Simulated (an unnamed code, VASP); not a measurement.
# Two plane-wave programs on SbP2

INCAR

```
ALGO = Normal
EDIFF = 1E-6
ENCUT = 500
GGA = PE
GGA_COMPAT = False
ISIF = 2
ISMEAR = -1
LASPH = True
LCHARG = False
LREAL = False
LWAVE = False
NBANDS = 24
NELM = 120
PREC = Accurate
SIGMA = 0.1
```

KPOINTS

```
k-points
0
Gamma
  6 6 11
```

POSCAR

```
SbP2
1.0
    5.5309010000      0.0000000000      0.0000000000
    0.0000000000      6.3681730000      0.0000000000
    0.0000000000      0.0000000000      3.1031810000
Sb P
2 4
Direct
    0.0000000000      0.0000000000      0.0000000000
    0.5000000000      0.5000000000      0.5000000000
    0.1617000000      0.3727000000      0.0000000000
    0.8383000000      0.6273000000      0.0000000000
    0.6617000000      0.1273000000      0.5000000000
    0.3383000000      0.8727000000      0.5000000000
```

Input for the unnamed code:

```yaml
crystal:
  lattice:
    - [5.530901, 0.0, 0.0]
    - [0.0, 6.368173, 0.0]
    - [0.0, 0.0, 3.103181]
  atoms:
    - { symbol: Sb, position: [0.0, 0.0, 0.0] }
    - { symbol: Sb, position: [0.5, 0.5, 0.5] }
    - { symbol: P, position: [0.1617, 0.3727, 0.0] }
    - { symbol: P, position: [0.8383, 0.6273, 0.0] }
    - { symbol: P, position: [0.6617, 0.1273, 0.5] }
    - { symbol: P, position: [0.3383, 0.8727, 0.5] }
  symmetry: { tolerance: 0.0003 }
kpoints:
  mp_grid: { grid: [6, 6, 11], shift: [0, 0, 0] }
  band_path:
    path:
      - [0.0, 0.0, 0.0]
      - [0.5, 0.0, 0.0]
      - [0.5, 0.5, 0.0]
      - [0.0, 0.5, 0.0]
      - [0.0, 0.0, 0.0]
      - [0.0, 0.0, 0.5]
      - [0.5, 0.0, 0.5]
      - [0.5, 0.5, 0.5]
      - [0.0, 0.5, 0.5]
      - [0.0, 0.0, 0.5]
      - [0.5, 0.0, 0.0]
    npoints: 6
magnetization:
  spin_polarized: false
scf:
  occupations: { method: fermi_dirac }
  lower_state_search: "off"
  max_iter: 200
hamiltonian:
  pseudopotentials: { kind: paw }
  xc: pbe
basis:
  ecutwfc: 420
  fft_grid_basis: typed
output:
  forces: true
  stress: true
  eigenvalues: true
  bader: true
  populations: true
  elf: true
  write_potential: true
  volumetric_format: npy
  dos:
    e_range: [-12, 8]
    de: 0.05
    projected: { site_lists: { P: [P], Sb: [Sb] } }
checkpoint:
  read: saved_state
```

Alike in both runs: task single point; functional PBE; k mesh 6 × 6 × 11; no spin polarisation.

|  | VASP | unnamed code |
| --- | --- | --- |
| version | VASP 6.6.1 | unnamed code |
| potentials or method | VASP PAW PBE potentials, release 64 (Sb, P), cutoff 500 eV | PAW plane waves |
| occupations | fermi-dirac, width 0.1 eV | fermi-dirac |
| valence electrons in the cell | 30 | 50 |

```csv
,VASP,unnamed code,unnamed code less VASP
pressure (GPa),22.6,22.4,-0.27
"traceless stress, the component that is largest in VASP (GPa)",9.11,9.20,+0.094
rms of the force components (eV/Å),1.024,1.010,-0.0146
```

Atom by atom the forces differ by 0.015 eV/Å (rms over components). VASP's potentials hold 30 valence electrons a cell and the unnamed code's 50, so a difference there can come from the potentials and not from the codes.

Neither program's run includes spin-orbit coupling.
